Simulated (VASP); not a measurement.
# TaWC2 in VASP: a series of runs

The runs below take TaWC2 through single point, with PBE, LDA, LDA+U.

All numbers are computed with VASP 6.6.1; they aren't measurements. Logs are shortened: lines on timing, memory, paths and dates and some standing lists are left out, and cuts for length are marked.

**1. The cell of the first run**

The structure is trigonal, space group R-3m (No. 166). Conventional cell: a = 3.123 Å, b = 3.123 Å, c = 15.202 Å, α = 90.00°, β = 90.00°, γ = 120.00°. W (site symmetry -3m) has 6 C at 2.20 Å within 2.9 Å. Within 2.9 Å of Ta (site symmetry -3m) lie 6 C at 2.21 Å. Within 2.9 Å of C (site symmetry 3m) lie 3 W at 2.20 Å and 3 Ta at 2.21 Å.

**2. Single point, PBE**

INCAR

```
  PREC = Accurate
  ENCUT = 520
  EDIFF = 1E-7
  ISMEAR = -1
  SIGMA = 0.05
  LREAL = False
  LASPH = True
  NELM = 80
  ALGO = Normal
  ISIF = 2
  LWAVE = False
  LCHARG = False
  GGA = PE
  NBANDS = 24
```

KPOINTS

```
Automatic mesh
0
Gamma
  10 10 10
```

POSCAR

```
TaWC2
1.0
    1.5613054648      0.9014201304      5.0673795820
   -1.5613054648      0.9014201304      5.0673795820
    0.0000000000     -1.8028402609      5.0673795820
W Ta C
1 1 2
Direct
    0.0000000000      0.0000000000      0.0000000000
    0.5000000000      0.5000000000      0.5000000000
    0.2509330000      0.2509330000      0.2509330000
    0.7490670000      0.7490670000      0.7490670000
```

Potentials or basis: VASP PAW PBE potentials, release 64 (W_sv, Ta_pv, C).

The run is started by

```bash
$ cat potpaw_PBE.64/W_sv/POTCAR potpaw_PBE.64/Ta_pv/POTCAR potpaw_PBE.64/C/POTCAR > POTCAR
$ mpirun -np 1 vasp_std > vasp.out
```

OUTCAR:

```text
PREC = Accurate
   ENCUT = 520
   EDIFF = 1E-7
   ISMEAR = -1
   LREAL = False
   LASPH = True
   NELM = 80
   ISIF = 2
   GGA = PE

 ion  position               nearest neighbor table
   1  0.000  0.000  0.000-   4 2.20   4 2.20   3 2.20   3 2.20   4 2.20   3 2.20   2 3.11   2 3.11
                             2 3.11   2 3.11   2 3.11   2 3.11
   2  0.500  0.500  0.500-   3 2.21   3 2.21   4 2.21   4 2.21   3 2.21   4 2.21   1 3.11   1 3.11
                             1 3.11   1 3.11   1 3.11   1 3.11
   3  0.251  0.251  0.251-   1 2.20   1 2.20   1 2.20   2 2.21   2 2.21   2 2.21
   4  0.749  0.749  0.749-   1 2.20   1 2.20   1 2.20   2 2.21   2 2.21   2 2.21

  LATTYP: Found a trigonal (rhomboedric) cell.
 ALAT       =     5.3785285008
 COS(alpha) =     0.8314693846

  Lattice vectors:

 A1 = (   1.5613054648,   0.9014201304,   5.0673795820)
 A2 = (  -1.5613054648,   0.9014201304,   5.0673795820)
 A3 = (   0.0000000000,  -1.8028402609,   5.0673795820)

Analysis of symmetry for initial positions (statically):
=====================================================================
 Subroutine PRICEL returns:
 Original cell was already a primitive cell.

 Routine SETGRP: Setting up the symmetry group for a
 trigonal (rhombohedral) supercell.

 Subroutine GETGRP returns: Found 12 space group operations
 (whereof 12 operations were pure point group operations)
 out of a pool of 12 trial point group operations.

The static configuration has the point symmetry D_3d.

Analysis of symmetry for dynamics (positions and initial velocities):
=====================================================================
 Subroutine PRICEL returns:
 Original cell was already a primitive cell.

 Routine SETGRP: Setting up the symmetry group for a
 trigonal (rhombohedral) supercell.

 Subroutine GETGRP returns: Found 12 space group operations
 (whereof 12 operations were pure point group operations)
 out of a pool of 12 trial point group operations.

The dynamic configuration has the point symmetry D_3d.

 Subroutine INISYM returns: Found 12 space group operations
 (whereof 12 operations are pure point group operations),
 and found     1 'primitive' translations

----------------------------------------------------------------------------------------

                                     Primitive cell

  volume of cell :      42.7907

  direct lattice vectors                    reciprocal lattice vectors
     1.561305465  0.901420130  5.067379582     0.320244828  0.184893438  0.065780218
    -1.561305465  0.901420130  5.067379582    -0.320244828  0.184893438  0.065780218
     0.000000000 -1.802840261  5.067379582     0.000000000 -0.369786875  0.065780218

  length of vectors
     5.378528501  5.378528501  5.378528501     0.375592026  0.375592026  0.375592026

  position of ions in fractional coordinates (direct lattice)
     0.000000000  0.000000000  0.000000000
     0.500000000  0.500000000  0.500000000
     0.250933000  0.250933000  0.250933000
     0.749067000  0.749067000  0.749067000

  ion indices of the primitive-cell ions
   primitive index   ion index
                 1           1
                 2           2
                 3           3
                 4           4

----------------------------------------------------------------------------------------

 KPOINTS: Automatic mesh

Automatic generation of k-mesh.
 Grid dimensions read from file:
 generate k-points for:   10   10   10

 Generating k-lattice:

  Cartesian coordinates                     Fractional coordinates (reciprocal lattice)
     0.032024483  0.018489344  0.006578022     0.100000000 -0.000000000  0.000000000
    -0.032024483  0.018489344  0.006578022    -0.000000000  0.100000000  0.000000000
     0.000000000 -0.036978688  0.006578022     0.000000000  0.000000000  0.100000000

  Length of vectors
     0.037559203  0.037559203  0.037559203

  Shift w.r.t. Gamma in fractional coordinates (k-lattice)
     0.000000000  0.000000000  0.000000000

 Subroutine IBZKPT returns following result:
 ===========================================

 Found    116 irreducible k-points:

 Following reciprocal coordinates:
            Coordinates               Weight
  0.000000  0.000000  0.000000      1.000000
  0.100000 -0.000000  0.000000      6.000000
  0.200000 -0.000000  0.000000      6.000000
  0.300000  0.000000  0.000000      6.000000
  0.400000  0.000000  0.000000      6.000000
  0.500000  0.000000  0.000000      3.000000
[... 16 lines left out ...]
  0.300000  0.300000  0.000000      6.000000
  0.400000  0.300000  0.000000     12.000000
 [... further k-points ...]
   k-points           NKPTS =    116   k-points in BZ     NKDIM =    116   number of bands    NBANDS=     24
   number of dos      NEDOS =    301   number of ions     NIONS =      4
   total plane-waves  NPLWV =  64000
   dimension x,y,z NGX =    40 NGY =   40 NGZ =   40
   dimension x,y,z NGXF=    80 NGYF=   80 NGZF=   80
   ions per type =               1   1   2
   NGX,Y,Z   is equivalent  to a cutoff of  12.36, 12.36, 12.36 a.u.
   NGXF,Y,Z  is equivalent  to a cutoff of  24.73, 24.73, 24.73 a.u.
 SYSTEM =  unknown system
   PREC   = accura    normal or accurate (medium, high low for compatibility)
   ISTART =      0    job   : 0-new  1-cont  2-samecut
   ICHARG =      2    charge: 1-file 2-atom 10-const
   ISPIN  =      1    spin polarized calculation?
   LNONCOLLINEAR =      F non collinear calculations
   LSORBIT =      F    spin-orbit coupling
   LASPH  =      T    aspherical Exc in radial PAW
   ENCUT  =  520.0 eV  38.22 Ry    6.18 a.u.  10.00 10.00 10.00*2*pi/ulx,y,z
   NELM   =     80;   NELMIN=  2; NELMDL= -5     # of ELM steps
   EDIFF  = 0.1E-06   stopping-criterion for ELM
   LREAL  =      F    real-space projection
   EDIFFG = 0.1E-05   stopping-criterion for IOM
   NSW    =      0    number of steps for IOM
   IBRION =     -1    ionic relax: 0-MD 1-quasi-New 2-CG
   NFREE  =      0    steps in history (QN), initial steepest desc. (CG)
   ISIF   =      2    stress and relaxation
   ISYM   =      2    0-nonsym 1-usesym 2-fastsym
   POTIM  = 0.5000    time-step for ionic-motion
   TEBEG  =    0.0;   TEEND  =   0.0 temperature during run
   PSTRESS=    0.0 pullay stress
   NELECT =      33.0000    total number of electrons
   NUPDOWN=      -1.0000    fix difference up-down
   EMIN   =  10.00;   EMAX   =-10.00  energy-range for DOS
   EFERMI =   0.00;   METHOD = LEGACY
   ISMEAR =    -1;   SIGMA  =   0.05  broadening in eV -4-tet -1-fermi 0-gaus
   EFERMI_NEDOS =   21; number of points for ismear=-14 and -15
   IALGO  =     38    algorithm
   IMIX   =      4    mixing-type and parameters
     AMIX     =   0.40;   BMIX     =  1.00
     AMIX_MAG =   1.60;   BMIX_MAG =  1.00
  volume/ion in A,a.u.               =      10.70        72.19
  Fermi-wavevector in a.u.,A,eV,Ry     =   1.501284  2.837015 30.665543  2.253854
  Thomas-Fermi vector in A             =   2.612675
   LORBIT       =      0    0 simple, 1 ext, 2 COOP (PROOUT), +10 PAW based schemes
   GGA     = PE    functional components
[... 5 lines left out ...]
 non-spin polarized calculation
  energy-cutoff  :      520.00
  volume of cell :       42.79
 maximum number of plane-waves:      1169
   NGX = 19   NGY = 19   NGZ = 19

 number of electron      32.9999999 magnetization

 Free energy of the ion-electron system (eV)
  ---------------------------------------------------
  ext. energy  EPLUGINS =         0.00000000
  ---------------------------------------------------
  free energy    TOTEN  =       -43.80289581 eV

  energy without entropy =      -43.78839410  energy(sigma->0) =      -43.79564496

 E-fermi :  10.5180     XC(G=0): -13.5057

 val. band max:       10.5102454487   @ k =  -0.1000   0.2000   0.1000
 cond. band min:      10.5252601427   @ k =  -0.3000   0.1000  -0.0000
 fundamental gap:      0.0150146941
 Fermi energy:        10.5180251521

 k-point     1 :       0.0000    0.0000    0.0000
  band No.  band energies     occupation
      1     -64.8054      2.00000
      2     -29.0879      2.00000
      3     -28.8805      2.00000
      4     -28.8805      2.00000
      5     -25.1485      2.00000
      6     -24.7613      2.00000
[... 16 lines left out ...]
     23      13.5944      0.00000
     24      15.6200      0.00000

 k-point     2 :       0.1000   -0.0000    0.0000
  band No.  band energies     occupation
      1     -64.8032      2.00000
      2     -29.0791      2.00000
      3     -28.9213      2.00000
      4     -28.8900      2.00000
      5     -25.1418      2.00000
      6     -24.8207      2.00000
[... 16 lines left out ...]
     23      13.3273      0.00000
     24      16.5343      0.00000

 k-point     3 :       0.2000   -0.0000    0.0000
  band No.  band energies     occupation
      1     -64.7977      2.00000
      2     -29.0560      2.00000
      3     -29.0266      2.00000
      4     -28.9145      2.00000
      5     -25.1242      2.00000
      6     -24.9730      2.00000
[... 16 lines left out ...]
     23      14.6857      0.00000
     24      16.9981      0.00000

 k-point     4 :       0.3000    0.0000    0.0000
  band No.  band energies     occupation
      1     -64.7908      2.00000
      2     -29.1547      2.00000
      3     -29.0268      2.00000
      4     -28.9447      2.00000
      5     -25.1564      2.00000
      6     -25.1013      2.00000
[... 16 lines left out ...]
     23      15.4826      0.00000
     24      16.6681      0.00000

 k-point     5 :       0.4000    0.0000    0.0000
  band No.  band energies     occupation
      1     -64.7852      2.00000
      2     -29.2561      2.00000
      3     -29.0034      2.00000
      4     -28.9689      2.00000
      5     -25.2996      2.00000
      6     -25.0836      2.00000
[... 451 lines left out ...]
 k-point    22 :      -0.2000    0.2000    0.0000
  band No.  band energies     occupation
      1     -64.7876      2.00000
      2     -29.1755      2.00000
      3     -29.0161      2.00000
      4     -28.9984      2.00000
      5     -25.1849      2.00000
      6     -25.0875      2.00000
[... 16 lines left out ...]
     23      15.5287      0.00000
     24      16.3297      0.00000

 k-point    23 :       0.3000    0.3000    0.0000
  band No.  band energies     occupation
      1     -64.7908      2.00000
      2     -29.1572      2.00000
      3     -29.0289      2.00000
      4     -28.9453      2.00000
      5     -25.1534      2.00000
      6     -25.0949      2.00000
[... 16 lines left out ...]
     23      16.6565      0.00000
     24      16.9955      0.00000

 k-point    24 :       0.4000    0.3000    0.0000
  band No.  band energies     occupation
      1     -64.7869      2.00000
      2     -29.2114      2.00000
      3     -29.0149      2.00000
      4     -28.9801      2.00000
      5     -25.2240      2.00000
      6     -25.0811      2.00000
[... 16 lines left out ...]
     23      16.6248      0.00000
     24      17.3695      0.00000

 [... further k-points ...]

------------------------ aborting loop because EDIFF is reached ----------------------------------------

  FORCE on cell =-STRESS in cart. coord.  units (eV):
  Direction    XX          YY          ZZ          XY          YZ          ZX
  --------------------------------------------------------------------------------------
  -------------------------------------------------------------------------------------
  Total        1.4045258      1.4045258      1.4358884      0.0000000     -0.0000000      0.0000000
  in kB       52.5884655     52.5884655     53.7627455      0.0000000     -0.0000000      0.0000000
  external PRESSURE =      52.9798922 kB  Pullay stress =       0.0000000 kB

 VOLUME and BASIS-vectors are now :
 -----------------------------------------------------------------------------
  energy-cutoff  :      520.00
  volume of cell :       42.79
      direct lattice vectors                 reciprocal lattice vectors
     1.561305465  0.901420130  5.067379582     0.320244828  0.184893438  0.065780218
    -1.561305465  0.901420130  5.067379582    -0.320244828  0.184893438  0.065780218
     0.000000000 -1.802840261  5.067379582     0.000000000 -0.369786875  0.065780218

 POSITION                                       TOTAL-FORCE (eV/Angst)
 -----------------------------------------------------------------------------------
      0.00000      0.00000      0.00000         0.000000     -0.000000      0.000000
      0.00000     -0.00000      7.60107         0.000000     -0.000000      0.000000
      0.00000     -0.00000      3.81472         0.000000     -0.000000      0.070348
      0.00000     -0.00000     11.38742         0.000000      0.000000     -0.070348
 -----------------------------------------------------------------------------------
    total drift:                                0.000000      0.000000      0.000000

  FREE ENERGIE OF THE ION-ELECTRON SYSTEM (eV)
  ---------------------------------------------------
  free  energy   TOTEN  =       -43.8028958125 eV

  energy  without entropy=      -43.7883941017  energy(sigma->0) =      -43.79564496
```

It took 2.6 min on 1 thread of AMD EPYC 9R45 (Zen 5), shared host; peak memory 0.29 GiB.

Results:

```yaml
Free_energy: -43.8029 eV
Pressure: 5.3 GPa
Largest_force: 0.070 eV/Å
Band_gap_on_the_k_mesh: zero (an odd number of electrons rules out a gap without spin polarisation)
```

Forces on the atoms (eV/Å):
```
W    0.000  0.000  0.000
Ta   0.000  0.000  0.000
C    0.000  0.000  0.070
C    0.000  0.000 -0.070
```

Levels at points of the mesh, in eV from the Fermi level:
| k point | band 14 | band 15 | band 16 | band 17 | band 18 | band 19 | band 20 | band 21 |
| --- | --- | --- | --- | --- | --- | --- | --- | --- |
| (0.00, 0.00, 0.00) | -2.22 | -2.09 | -0.84 | -0.84 | -0.78 | -0.22 | -0.22 | 2.00 |
| (0.50, 0.00, 0.00) | -4.91 | -4.53 | -1.30 | -0.75 | 1.51 | 2.22 | 3.20 | 3.72 |
| (0.50, 0.50, 0.00) | -5.15 | -2.21 | -2.15 | 1.26 | 1.70 | 1.86 | 2.63 | 3.55 |
| (0.50, 0.50, 0.50) | -4.44 | -4.44 | -0.97 | -0.97 | 0.20 | 0.20 | 0.25 | 0.71 |

Caveat: the cell stands under pressure; spin-orbit coupling is left out, which moves the levels of the heavy elements.

**3. Single point, PBE**

This run uses another cell than the first one, of 10.92 Å³/atom.

INCAR

```
SYSTEM = TaWC2
ALGO = Normal
EDIFF = 1E-7
ENCUT = 520
GGA = PE
ISIF = 2
ISMEAR = -1
LASPH = .TRUE.
LCHARG = .FALSE.
LREAL = .FALSE.
LWAVE = .FALSE.
NBANDS = 24
NELM = 80
PREC = Accurate
SIGMA = 0.05
```

KPOINTS

```
k-points
0
G
  10 10 10
  0 0 0
```

POSCAR

```
TaWC2
1.0
    1.5718551461      0.9075109917      5.1016196719
   -1.5718551461      0.9075109917      5.1016196719
    0.0000000000     -1.8150219835      5.1016196719
W Ta C
1 1 2
Direct
    0.0000000000      0.0000000000      0.0000000000
    0.5000000000      0.5000000000      0.5000000000
    0.2509330000      0.2509330000      0.2509330000
    0.7490670000      0.7490670000      0.7490670000
```

Potentials or basis: VASP PAW PBE potentials, release 64 (W_sv, Ta_pv, C).

The run is started by

```bash
$ cat potpaw_PBE.64/W_sv/POTCAR potpaw_PBE.64/Ta_pv/POTCAR potpaw_PBE.64/C/POTCAR > POTCAR
$ mpirun -np 1 vasp_std > vasp.out
```

Wall time 2.9 min (1 thread of AMD EPYC 9R45 (Zen 5), shared host); peak memory 0.29 GiB.

It converged, with:

* Free energy: -43.8125 eV
* Pressure: -1.8 GPa
* Largest force: 0.065 eV/Å
* Band gap on the k mesh: zero (an odd number of electrons rules out a gap without spin polarisation)

Forces on the atoms (eV/Å):
```
W    0.000  0.000  0.000
Ta   0.000  0.000  0.000
C    0.000  0.000  0.065
C    0.000  0.000 -0.065
```

Stress tensor (GPa, compression positive):
```
-1.86  0.00  0.00
 0.00 -1.86  0.00
 0.00  0.00 -1.74
```

Levels at points of the mesh, in eV from the Fermi level:
```
           k point  band 13  band 14  band 15  band 16  band 17  band 18  band 19  band 20  band 21  band 22
(0.00, 0.00, 0.00)    -2.16    -2.16    -2.03    -0.81    -0.81    -0.75    -0.22    -0.22     1.93     1.93
(0.50, 0.00, 0.00)    -5.47    -4.82    -4.44    -1.28    -0.73     1.45     2.14     3.11     3.61     5.03
(0.50, 0.50, 0.00)    -5.12    -5.12    -2.19    -2.13     1.22     1.64     1.79     2.54     3.44     3.60
(0.50, 0.50, 0.50)    -4.97    -4.35    -4.35    -0.95    -0.95     0.20     0.20     0.23     0.70     4.86
```

Caveat: spin-orbit coupling is left out, which moves the levels of the heavy elements.

**4. Single point, PBE (atoms moved at random)**

INCAR

```
ALGO = Normal
EDIFF = 1E-7
ENCUT = 520
GGA = PE
ISIF = 2
ISMEAR = -1
LASPH = T
LCHARG = T
LELF = T
LREAL = F
LVHAR = T
LWAVE = F
NBANDS = 24
NELM = 60
PREC = Accurate
SIGMA = 0.05
```

KPOINTS

```
k-points
0
Gamma
  10 10 10
```

POSCAR

```
TaWC2
1.0
    1.5718551461      0.9075109917      5.1016196719
   -1.5718551461      0.9075109917      5.1016196719
    0.0000000000     -1.8150219835      5.1016196719
W Ta C
1 1 2
Direct
   -0.0028920000     -0.0122870000      0.0150520000
    0.5183300000      0.4893990000      0.4874200000
    0.2571910000      0.2446260000      0.2490950000
    0.7336520000      0.7508970000      0.7564440000
```

The run is started by

```bash
$ cat potpaw_PBE.64/W_sv/POTCAR potpaw_PBE.64/Ta_pv/POTCAR potpaw_PBE.64/C/POTCAR > POTCAR
$ mpirun -np 1 vasp_std > vasp.out
```

Wall time 12 min (1 thread of AMD EPYC 9R45 (Zen 5), shared host); peak memory 0.63 GiB.

Results (log left out):

```
Free energy            : -43.7845 eV
Pressure               : -1.3 GPa
Largest force          : 0.776 eV/Å
Band gap on the k mesh : zero (an odd number of electrons rules out a gap without spin polarisation)
```

Forces in eV/Å, atoms in the order of the input:
```
W   -0.294 -0.014 -0.145
Ta  -0.337 -0.130  0.065
C   -0.061 -0.157 -0.103
C    0.692  0.300  0.183
```

Stress tensor (GPa, compression positive):
```
-1.45  0.21  0.14
 0.21 -1.34 -0.15
 0.14 -0.15 -0.97
```

Levels at points of the mesh, in eV from the Fermi level:
| k point | band 13 | band 14 | band 15 | band 16 | band 17 | band 18 | band 19 | band 20 |
| --- | --- | --- | --- | --- | --- | --- | --- | --- |
| (0.00, 0.00, 0.00) | -2.20 | -2.17 | -2.04 | -0.94 | -0.84 | -0.76 | -0.19 | -0.09 |
| (0.50, 0.00, 0.00) | -5.43 | -4.82 | -4.42 | -1.40 | -0.58 | 1.43 | 2.08 | 3.13 |
| (0.00, 0.50, 0.00) | -5.49 | -4.86 | -4.36 | -1.24 | -0.73 | 1.42 | 2.12 | 3.13 |
| (0.00, 0.00, 0.50) | -5.41 | -4.85 | -4.37 | -1.25 | -0.78 | 1.43 | 2.12 | 3.12 |
| (0.50, 0.50, 0.00) | -5.13 | -5.09 | -2.17 | -2.13 | 1.18 | 1.64 | 1.85 | 2.53 |
| (0.50, 0.00, 0.50) | -5.12 | -5.09 | -2.22 | -2.11 | 1.18 | 1.65 | 1.80 | 2.55 |
| (0.00, 0.50, 0.50) | -5.13 | -5.10 | -2.20 | -2.15 | 1.21 | 1.64 | 1.77 | 2.56 |
| (0.50, 0.50, 0.50) | -5.02 | -4.28 | -4.25 | -1.04 | -0.91 | 0.07 | 0.20 | 0.48 |

Caveat: the cell differs from its parent crystal (atoms moved at random); spin-orbit coupling is left out, which moves the levels of the heavy elements.

(Continued in part 2 of 2.)
